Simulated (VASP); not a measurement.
Wanted: the native input for a VASP 6.6.1 run.

```
Task                   : single point
Functional             : r2SCAN
Potentials or basis    : VASP PAW PBE potentials, release 64 (P)
Cutoff                 : 520 eV
k mesh                 : 12 × 12 × 10
Occupations            : gaussian, width 0.01 eV
Spin                   : no spin polarisation
Dipole correction      : no
Further INCAR settings : ALGO = Normal; EDIFF = 1e-06; NBANDS = 18
```

Crystal: P.

```
CELL_PARAMETERS angstrom
1.67478 -5.24200 0.00000
1.67478 5.24200 0.00000
0.00000 0.00000 4.37930
ATOMIC_POSITIONS crystal
P 0.89902 0.10098 0.08322
P 0.60098 0.39902 0.58322
P 0.10098 0.89902 0.91678
P 0.39902 0.60098 0.41678
```

These files were run (other wordings do the same):

POSCAR

```
P
1.0
    1.6747820000     -5.2420000000      0.0000000000
    1.6747820000      5.2420000000      0.0000000000
    0.0000000000      0.0000000000      4.3793000000
P
4
Direct
    0.8990242808      0.1009757192      0.0832248947
    0.6009757192      0.3990242808      0.5832248947
    0.1009757192      0.8990242808      0.9167751053
    0.3990242808      0.6009757192      0.4167751053
```

INCAR.step1

```
  ALGO = Normal
  EDIFF = 1E-4
  ENCUT = 520
  GGA = PE
  ISMEAR = 0
  LASPH = T
  LCHARG = F
  LREAL = F
  LWAVE = T
  NBANDS = 18
  NELM = 80
  PREC = Accurate
  SIGMA = 0.01
```

INCAR.step2

```
  ALGO = Normal
  EDIFF = 1E-6
  ENCUT = 520
  ISIF = 2
  ISMEAR = 0
  ISTART = 1
  LASPH = T
  LCHARG = F
  LMIXTAU = T
  LREAL = F
  LWAVE = F
  METAGGA = R2SCAN
  NBANDS = 18
  NELM = 80
  PREC = Accurate
  SIGMA = 0.01
```

KPOINTS

```
k-points
0
Gamma
  12 12 10
```

Potentials or basis: VASP PAW PBE potentials, release 64 (P).

Command:

```bash
$ cat potpaw_PBE.64/P/POTCAR > POTCAR
$ cp INCAR.step1 INCAR
$ mpirun -np 1 vasp_std > vasp.out
$ cp INCAR.step2 INCAR
$ mpirun -np 1 vasp_std > vasp.out
```

Results of the run:

| Quantity | Value |
| --- | --- |
| Pressure | 0.1 GPa |
| Largest force | 0.098 eV/Å |
| Band gap on the k mesh | 0.02 eV |

Caveat: the PAW data sets were made with another functional, which shifts forces and pressure a little.

Wall time 11 min on 1 thread of Intel(R) Xeon(R) 6975P-C (Granite Rapids), on a shared host, peak memory 0.41 GiB.
